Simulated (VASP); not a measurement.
Input of a VASP 6.6.1 run:

The input INCAR:

```
SYSTEM = MgSbC2O6
  PREC = Accurate
  ENCUT = 600
  EDIFF = 1E-6
  ISMEAR = -1
  SIGMA = 0.1
  LREAL = .FALSE.
  LASPH = .TRUE.
  NELM = 120
  ALGO = Normal
  ISIF = 2
  LWAVE = .FALSE.
  LCHARG = .TRUE.
  GGA = PE
  LELF = .TRUE.
  LVHAR = .TRUE.
  NBANDS = 36
  GGA_COMPAT = .FALSE.
```

KPOINTS

```
Automatic mesh
0
G
  8 8 8
  0 0 0
```

The input POSCAR:

```
MgSbC2O6
1.0
    2.3983950000      4.1541380000      0.0000000000
   -2.3983950000      4.1541380000      0.0000000000
    0.0000000000     -2.7694250000      5.2352680000
Sb Mg C O
1 1 2 6
Direct
    0.0000000000      0.0000000000      0.0000000000
    0.5000000000      0.5000000000      0.5000000000
    0.2435000000      0.2435000000      0.7305000000
    0.7565000000      0.7565000000      0.2695000000
    0.7618000000      0.7662000000      0.8367000000
    0.3087000000      0.7618000000      0.8367000000
    0.7662000000      0.3087000000      0.8367000000
    0.2382000000      0.2338000000      0.1633000000
    0.6913000000      0.2382000000      0.1633000000
    0.2338000000      0.6913000000      0.1633000000
```

Potentials or basis: VASP PAW PBE potentials, release 64 (Sb, Mg, C, O).

Launch:

```console
$ cat potpaw_PBE.64/Sb/POTCAR potpaw_PBE.64/Mg/POTCAR potpaw_PBE.64/C/POTCAR potpaw_PBE.64/O/POTCAR > POTCAR
$ mpirun -np 1 vasp_std > vasp.out
```

(1) Predict the largest force.

(2) Estimate the pressure.

(3) Estimate the band gap on the k mesh.

## Answers

(1) 10.861 eV/Å.

(2) 59.8 GPa.

(3) zero (an odd number of electrons rules out a gap without spin polarisation).

Caveat: the stress differs along the axes, from 37 to 72 GPa; spin-orbit coupling is left out, which moves the levels of the heavy elements; an odd number of electrons without spin polarisation forces a metal; a magnetic or distorted state may lie lower.

Run time: the PBE single point behind this (10 atoms in its input) needed 12 min (wall time) on one MPI rank of Intel Xeon 8259CL. The host was shared, so the time is rough.
